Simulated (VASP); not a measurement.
InGaAs, 3 atoms in the cell. The cell holds a slab with vacuum, 3 atoms: a = 4.335 Å, b = 4.335 Å, c = 17.670 Å, α = 90.00°, β = 90.00°, γ = 120.00°. 

- Program: VASP 6.6.1
- Task: single point
- Functional: PBE
- Dispersion: D3(BJ)
- Potentials or basis: VASP PAW PBE potentials, release 64 (In_d, As, Ga_d)
- Cutoff: 400 eV
- k mesh: 6 × 6 × 1
- Occupations: gaussian, width 0.05 eV
- Spin: collinear spin
- Starting moments: [0.0, 0.0, 1.0] μB
- Dipole correction: yes
- Further INCAR settings: ALGO = Normal; EDIFF = 1e-06; NBANDS = 26; NELMDL = -8

Potentials or basis: VASP PAW PBE potentials, release 64 (In_d, As, Ga_d).

The run is started by

```console
$ cat potpaw_PBE.64/In_d/POTCAR potpaw_PBE.64/As/POTCAR potpaw_PBE.64/Ga_d/POTCAR > POTCAR
$ mpirun -np 1 vasp_std > vasp.out
```

Hardware: 1 thread of Intel Xeon 8259CL (shared host).

**Question.** Estimate the wall time of this run.

**Answer.** Run time: 23 min on 1 thread of Intel Xeon 8259CL, with other jobs on the host, peak memory 0.46 GiB. Counts: scf iterations 82, k points 13.
